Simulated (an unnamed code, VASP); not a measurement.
**Two plane-wave programs on PbO2**

```
CELL_PARAMETERS angstrom
5.08387 0.00000 0.00000
0.00000 5.08387 0.00000
0.00000 0.00000 3.47390
ATOMIC_POSITIONS crystal
Pb 0.00000 0.00000 0.00000
Pb 0.50000 0.50000 0.50000
O 0.30866 0.30866 0.00000
O 0.19134 0.80866 0.50000
O 0.69134 0.69134 0.00000
O 0.80866 0.19134 0.50000
```

Alike in both runs: functional r2SCAN; k mesh 7 × 7 × 10; occupations fermi-dirac, width 0.1 eV; no spin polarisation.

The unnamed code relaxed the structure, and its values are those at the end. VASP's run is a single point on that final structure, the one shown.

|  | VASP | unnamed code |
| --- | --- | --- |
| version | VASP 6.6.1 | unnamed code |
| potentials or method | VASP PAW PBE potentials, release 64 (Pb_d, O) | PAW plane waves |
| plane-wave cutoff (eV) | 520 | 500 |
| valence electrons in the cell | 52 | 52 |

|  | VASP | unnamed code | unnamed code less VASP |
| --- | --- | --- | --- |
| pressure (GPa) | -6.6 | -7.3 | -0.68 |
| rms of the force components (eV/Å) | 0.008 | 0.000 | -0.0078 |

VASP's potentials were made for PBE, not for r2SCAN. The unnamed code's warnings: stress scf threshold loose.

Spin-orbit coupling is off throughout.

How long it took:

- unnamed code: 33 s of wall time on 2 threads of an Intel Xeon Platinum 8488C (Sapphire Rapids), started by `dft run input.yaml --threads 2 --pin off --max-ram 5632MiB --backend cpu --events-out ev --progress --plain --runs-dir out`.

Each run was timed once on a host shared with other jobs, which can slow it. The unnamed code's time covers its whole relaxation, of 3 steps. The unnamed code was a development build.
